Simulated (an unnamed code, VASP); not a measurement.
# Two plane-wave programs on GaN

```
Ga N
1.0
     3.05185    0.04206    0.00581
    -1.48950    2.91368   -0.02839
     0.00944   -0.04780    4.79650
Ga N
2 2
Direct
  0.34053 0.67603 0.99608
  0.64400 0.31914 0.50661
  0.35297 0.67239 0.37364
  0.66249 0.33244 0.87367
```

Change from the starting cell: all atoms moved at random (sigma 0.03 Å a component), cell strained at random (sigma 0.03).

Alike in both runs: task single point; functional r2SCAN; k mesh 12 × 12 × 6; occupations gaussian, width 0.05 eV; no spin polarisation.

```csv
,VASP,unnamed code
version,VASP 6.6.1,unnamed code
potentials or method,"VASP PAW PBE potentials, release 64 (Ga_d, N), cutoff 520 eV","scalar-relativistic, plane waves, PAW"
valence electrons in the cell,36,36
```

VASP gave:

| Item | Value |
| --- | --- |
| gap on the k mesh at the Fermi level (eV) | 2.30 |
| least direct gap on the mesh (eV) | 2.30 |
| pressure (GPa) | 19.1 |
| traceless stress, the component that is largest in VASP (GPa) | 32.89 |
| rms of the force components (eV/Å) | 1.489 |

Which values does the unnamed code return?

gap on the k mesh at the Fermi level (eV): 2.31; least direct gap on the mesh (eV): 2.31; pressure (GPa): 17.9; traceless stress, the component that is largest in VASP (GPa): 32.49; rms of the force components (eV/Å): 1.461.

VASP's potentials were made for PBE, not for r2SCAN. Atom by atom the forces differ by 0.031 eV/Å (rms over components).

Cost of the runs:

- unnamed code: 18 s of wall time on 2 threads of an Intel Xeon 6975P-C (Granite Rapids), started by `dft run input.yaml --threads 2 --pin off --max-ram 5120MiB --backend cpu --events-out ev --progress --plain --runs-dir out`.

Each run was timed once on a shared host, so it is rough. A time includes anything else that the run computed. The unnamed code was a development build.
